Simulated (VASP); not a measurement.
The system is K2BePtF6.

```
K F Pt Be
1.0
     0.00000    4.03893    4.03893
     4.03893    0.00000    4.03893
     4.03893    4.03893    0.00000
K F Pt Be
2 6 1 1
Direct
  0.25000 0.25000 0.25000
  0.75000 0.75000 0.75000
  0.76200 0.23800 0.23800
  0.23800 0.76200 0.23800
  0.23800 0.76200 0.76200
  0.76200 0.23800 0.76200
  0.23800 0.23800 0.76200
  0.76200 0.76200 0.23800
  0.00000 0.00000 0.00000
  0.50000 0.50000 0.50000
```

Base run:

| Property | Result |
| --- | --- |
| Program | VASP 6.6.1 |
| Functional | r2SCAN |
| Potentials or basis | VASP PAW PBE potentials, release 64 (K_sv, F, Pt, Be) |
| Cutoff | 520 eV |
| k mesh | 4 × 4 × 4 |
| Occupations | tetrahedron |
| Spin | no spin polarisation |

Its results: band gap on the k mesh zero (bands 36 and 37 overlap by 0.29 eV); pressure 17.4 GPa; largest force 5.383 eV/Å.

The run is repeated on the same cell with these changes: functional from r2SCAN to PBE. What comes out?

Band gap on the k mesh zero (bands 36 and 37 overlap by 0.30 eV); pressure 20.4 GPa; largest force 5.161 eV/Å.

Caveats: the cell stands under pressure; spin-orbit coupling is left out, which moves the levels of the heavy elements; tetrahedron occupations give inexact forces and stress in metals; the PAW data sets were made with another functional, which shifts forces and pressure a little (at least some runs); forces of over 1 eV/Å act on the atoms, so gaps and moduli don't describe the material at rest (at least some runs).

Wall time of the runs with 10 atoms in the input: PBE single point, 75 s; r2SCAN single point, 4.4 min. They ran on one MPI rank of Intel Xeon Platinum 8375C (Ice Lake). Launch command: `mpirun -np 1 vasp_std > vasp.out`. Each time covers all that its run computed. The hosts were shared, so the times are rough.
